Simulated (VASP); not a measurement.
# Pt (P6_3/mmc) in VASP: notebook, part 2 of 2

VASP 6.6.1. The steps go on from the part before.

### Step 6. Relaxation of cell and atoms, PBE

This run uses another cell than the first one, of 15.66 Å³/atom.

Contents of INCAR:

```
ALGO     = Normal         # electronic algorithm
EDIFF    = 1E-6           # SCF threshold, eV
EDIFFG   = -0.005         # ionic threshold
ENCUT    = 600            # plane-wave cutoff, eV
GGA      = PE             # functional
IBRION   = 2              # ionic algorithm
ISIF     = 3              # what is computed and relaxed
ISMEAR   = -1             # smearing method
LASPH    = T              # aspherical terms in the spheres
LCHARG   = F              # write CHGCAR
LREAL    = F              # projectors in reciprocal space
LWAVE    = F              # write WAVECAR
NELM     = 100            # most SCF steps
NSW      = 60             # ionic steps
PREC     = Accurate       # precision mode
SIGMA    = 0.05           # smearing width, eV
```

Contents of KPOINTS:

```
k-points
0
Gamma
  15 15 8
```

Contents of POSCAR:

```
Pt
1.0
    2.8157965965      0.0000000000      0.0000000000
   -1.4078982983      2.4385513845      0.0000000000
    0.0000000000      0.0000000000      4.5615904864
Pt
2
Direct
    0.3333333333      0.6666666667      0.2500000000
    0.6666666667      0.3333333333      0.7500000000
```

Potentials or basis: VASP PAW PBE potentials, release 64 (Pt).

On the command line:

```console
> cat potpaw_PBE.64/Pt/POTCAR > POTCAR
> mpirun -np 1 vasp_std > vasp.out
```

OUTCAR:

```text
EDIFF = 1E-6
   EDIFFG = -0.005
   ENCUT = 600
   GGA = PE
   IBRION = 2
   ISIF = 3
   ISMEAR = -1
   LASPH = T
   LREAL = F
   NELM = 100
   NSW = 60
   PREC = Accurate

 ion  position               nearest neighbor table
   1  0.333  0.667  0.250-   2 2.80   2 2.80   2 2.80   2 2.80   2 2.80   2 2.80
   2  0.667  0.333  0.750-   1 2.80   1 2.80   1 2.80   1 2.80   1 2.80   1 2.80

  LATTYP: Found a hexagonal cell.
 ALAT       =     2.8157965965
 C/A-ratio  =     1.6200000000

  Lattice vectors:

 A1 = (   2.8157965965,   0.0000000000,   0.0000000000)
 A2 = (  -1.4078982983,   2.4385513845,   0.0000000000)
 A3 = (   0.0000000000,   0.0000000000,   4.5615904864)

Analysis of symmetry for initial positions (statically):
=====================================================================
 Subroutine PRICEL returns:
[... 443 lines left out ...]
 k-point     1 :       0.0000    0.0000    0.0000
  band No.  band energies     occupation
      1       0.7162      2.00000
      2       3.3729      2.00000
      3       6.5171      2.00000
      4       7.0110      2.00000
      5       7.0110      2.00000
      6       7.3826      2.00000
      7       7.3826      2.00000
      8       8.6164      2.00000
      9       8.6164      2.00000
     10       9.7419      2.00000
     11      10.2200      1.97607
     12      10.2200      1.97607
     13      15.1929      0.00000
     14      25.5441      0.00000
[... 377 lines left out ...]
      1       4.9441      2.00000
      2       4.9755      2.00000
      3       5.0279      2.00000
      4       6.8408      2.00000
      5       6.8846      2.00000
      6       7.0018      2.00000
      7       7.6986      2.00000
      8       9.7717      2.00000
      9       9.9524      1.99989
     10      10.2428      1.96251
     11      14.1025      0.00000
     12      14.6252      0.00000
     13      17.9456      0.00000
     14      19.5311      0.00000

 [... further k-points ...]
[... 5 lines left out ...]
  --------------------------------------------------------------------------------------
  -------------------------------------------------------------------------------------
  Total        0.0053323      0.0053323     -0.0016512     -0.0000000     -0.0000000      0.0000000
  in kB        0.2714857      0.2714857     -0.0840673     -0.0000000     -0.0000000      0.0000000
  external PRESSURE =       0.1529681 kB  Pullay stress =       0.0000000 kB
[... 17 lines left out ...]
  FREE ENERGIE OF THE ION-ELECTRON SYSTEM (eV)
  ---------------------------------------------------
  free  energy   TOTEN  =       -12.0964418934 eV

  energy  without entropy=      -12.0642362023  energy(sigma->0) =      -12.08033905

 reached required accuracy - stopping structural energy minimisation
```

OSZICAR:

```text
N       E                     dE             d eps       ncg     rms          rms(c)
DAV:   1     0.114905867841E+03    0.11491E+03   -0.11705E+04  3780   0.155E+03
DAV:   2    -0.106972870821E+02   -0.12560E+03   -0.12043E+03  4320   0.293E+02
DAV:   3    -0.127732835425E+02   -0.20760E+01   -0.20391E+01  4530   0.388E+01
[... 57 lines left out ...]
       N       E                     dE             d eps       ncg     rms          rms(c)
DAV:   1    -0.120964623588E+02   -0.20808E-04   -0.80597E-04  3996   0.244E-01    0.254E-02
DAV:   2    -0.120964447633E+02    0.17595E-04   -0.24031E-05  4170   0.468E-02    0.106E-02
DAV:   3    -0.120964422028E+02    0.25606E-05   -0.43304E-06  4010   0.179E-02    0.546E-03
DAV:   4    -0.120964418934E+02    0.30938E-06   -0.38530E-07  1920   0.546E-03
   8 F= -.12096442E+02 E0= -.12080339E+02  d E =-.248183E-03
```

Wall time 3 min (1 thread of Intel Xeon 6975P-C (Granite Rapids), shared host); peak memory 0.21 GiB.

What came out:

```yaml
Free_energy: -12.0964 eV
Relaxed_volume: 15.73 Å³/atom
Relaxed_cell: a = 2.759 Å, b = 2.759 Å, c = 4.773 Å, α = 90.00°, β = 90.00°, γ = 120.00°
Space_group_after_relaxing_to_0.1_Å: P6_3/mmc (No. 194)
Energy_gained_by_relaxing: 22.6 meV/atom
Ionic_steps: 8
Pressure_after_relaxing: 0.0 GPa
Band_gap_on_the_k_mesh: zero (bands 10 and 11 overlap by 1.23 eV)
```

The path:
| step | energy change (eV) | largest force (eV/Å) | pressure (GPa) | volume (Å³) |
| --- | --- | --- | --- | --- |
| 1 | 0.0000 | 0.0000 | 1.13 | 31.32 |
| 2 | -0.0354 | 0.0000 | -2.83 | 31.81 |
| 3 | -0.0379 | 0.0000 | -3.73 | 31.95 |
| 4 | -0.0297 | 0.0000 | 4.85 | 30.96 |
| 5 | -0.0449 | 0.0000 | -0.46 | 31.54 |
| 6 | -0.0449 | 0.0000 | -0.41 | 31.53 |
| 7 | -0.0451 | 0.0000 | 0.08 | 31.46 |
| 8 | -0.0451 | 0.0000 | 0.02 | 31.47 |

Final structure:
```
CELL_PARAMETERS angstrom
2.75921 0.00000 0.00000
-1.37960 2.38955 0.00000
0.00000 0.00000 4.77283
ATOMIC_POSITIONS crystal
Pt 0.33333 0.66667 0.25000
Pt 0.66667 0.33333 0.75000
```

Caveat: spin-orbit coupling is left out, which moves the levels of the heavy elements.

### Step 7. The runs side by side

```csv
task,cell,gap on the mesh (eV),pressure (GPa)
relaxation of shape and atoms at fixed volume,"relaxed from a = 2.328, b = 2.328, c = 4.031 Å, angles 90.0, 90.0, 120.0°, 2 atoms",none,470.2
relaxation of shape and atoms at fixed volume,"relaxed from a = 2.450, b = 2.450, c = 4.243 Å, angles 90.0, 90.0, 120.0°, 2 atoms",none,221.9
relaxation of shape and atoms at fixed volume,"relaxed from a = 2.562, b = 2.562, c = 4.436 Å, angles 90.0, 90.0, 120.0°, 2 atoms",none,97.6
relaxation of shape and atoms at fixed volume,"relaxed from a = 2.665, b = 2.665, c = 4.614 Å, angles 90.0, 90.0, 120.0°, 2 atoms",none,33.3
relaxation of cell and atoms,"relaxed from a = 2.816, b = 2.816, c = 4.562 Å, angles 90.0, 90.0, 120.0°, 2 atoms",none,0.0
```

Alike in all rows: level PBE; potentials or basis VASP PAW PBE potentials, release 64 (Pt); no spin polarisation; k mesh 15 × 15 × 8; cutoff (eV) 600; smearing fermi-dirac 0.05 eV.

Caveats: spin-orbit coupling is left out, which moves the levels of the heavy elements.

Absolute energies hang on the potentials; compare differences alone.
